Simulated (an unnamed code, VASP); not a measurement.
**One calculation of Pt2Se3, two programs**

```
CELL_PARAMETERS angstrom
4.28997 0.00000 0.00000
-2.14498 3.71522 0.00000
0.00000 0.00000 6.67449
ATOMIC_POSITIONS crystal
Pt 0.33333 0.66667 0.24500
Pt 0.66667 0.33333 0.75500
Se 0.00000 0.00000 0.00000
Se 0.33333 0.66667 0.64500
Se 0.66667 0.33333 0.35500
```

Alike in both runs: task single point; functional PBE; k mesh 6 × 6 × 4; occupations gaussian, width 0.1 eV; no spin polarisation.

|  | VASP | unnamed code |
| --- | --- | --- |
| version | VASP 6.6.1 | unnamed code |
| potentials or method | VASP PAW PBE potentials, release 64 (Pt, Se) | scalar-relativistic, plane waves, PAW |
| plane-wave cutoff (eV) | 500 | 420 |
| valence electrons in the cell | 38 | 84 |

```csv
,VASP,unnamed code,unnamed code less VASP
gap on the k mesh at the Fermi level (eV),none,none,-
pressure (GPa),-5.3,-5.3,+0.05
"traceless stress, the component that is largest in VASP (GPa)",1.47,1.50,+0.031
rms of the force components (eV/Å),0.281,0.283,+0.0020
```

Atom by atom the forces differ by 0.002 eV/Å (rms over components). A gap of «none» marks a metal or a gap that the smearing closes. The functional is the same, so the differences come from potentials, cutoffs and numerics. VASP's potentials hold 38 valence electrons a cell and the unnamed code's 84, so a difference there can come from the potentials and not from the codes.

Neither program's run includes spin-orbit coupling.
